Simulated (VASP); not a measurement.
Input of a VASP 6.6.1 run:

The input INCAR:

```
PREC = Accurate ; ENCUT = 600
EDIFF = 1E-6 ; ISMEAR = -1
SIGMA = 0.1 ; LREAL = F
LASPH = T ; NELM = 200
ALGO = Normal ; ISIF = 2
LWAVE = F ; LCHARG = T
ISPIN = 2 ; MAGMOM = 3 3
LORBIT = 11 ; LMAXMIX = 4
GGA = PE ; LELF = T
LVHAR = T ; NBANDS = 20
GGA_COMPAT = F
```

File KPOINTS:

```
regular mesh
0
Gamma
  11 11 6
```

Contents of POSCAR:

```
Co
1.0
    2.5270016500      0.0000000000      0.0000000000
   -1.2635008200      2.1884476200      0.0000000000
    0.0000000000      0.0000000000      4.1190000000
Co
2
Direct
    0.3333333300      0.6666666700      0.2500000000
    0.6666666700      0.3333333300      0.7500000000
```

Potentials or basis: VASP PAW PBE potentials, release 64 (Co).

Command:

```bash
$ cat potpaw_PBE.64/Co/POTCAR > POTCAR
$ mpirun -np 1 vasp_std > vasp.out
```

What does it give for the pressure?

-10.1 GPa.

What does it give for the site moments?

Co +1.63 μB.

What does it give for the net moment?

3.20 μB per cell.

Stress tensor (GPa, compression positive):
```
 -9.71   0.00   0.00
  0.00  -9.71   0.00
  0.00   0.00 -10.84
```

Caveat: the cell stands under tension.

The PBE single point behind this (2 atoms in its input) took 2 min (wall time) on one MPI rank of Intel Xeon 8481C. The host was shared, so the time is rough.
